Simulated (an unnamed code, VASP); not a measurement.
**Co in VASP and in the unnamed code**

```
Co
1.0
    -1.22820    2.12730    0.00000
     0.00000    0.00000    3.97209
     3.68459    2.12730    0.00000
Co
4
Direct
  0.50000 0.25000 0.16667
  0.00000 0.25000 0.66667
  0.00000 0.75000 0.33333
  0.50000 0.75000 0.83333
```

Alike in both runs: task single point; functional PBEsol; k mesh 15 × 9 × 9; occupations fermi-dirac, width 0.1 eV; collinear spin.

|  | VASP | unnamed code |
| --- | --- | --- |
| version | VASP 6.6.1 | unnamed code |
| potentials or method | VASP PAW PBE potentials, release 64 (Co), cutoff 520 eV | all-electron LAPW, scalar-relativistic |

```csv
,VASP,unnamed code,unnamed code less VASP
pressure (GPa),-0.9,-0.1,+0.86
"traceless stress, the component that is largest in VASP (GPa)",-0.12,-0.03,+0.085
net moment per atom (μB),1.56,1.57,+0.006
size of the moment on the site where the two differ most (μB),1.57,1.62,+0.046
```

VASP's potentials were made for PBE, not for PBEsol. Site moments also hang on the region over which each program counts them. The unnamed code ran all-electron here, and VASP with PAW potentials.

Cost of the runs:

- unnamed code: 81 s of wall time on 3 threads of an Intel Xeon Platinum 8488C (Sapphire Rapids), started by `dft run input.yaml --threads 3 --pin off --max-ram 9216MiB --backend cpu --events-out ev --progress --plain --runs-dir out`.

Each run was timed once on a shared host, so it is rough. A run may also have computed things that aren't shown. The unnamed code was a development build.
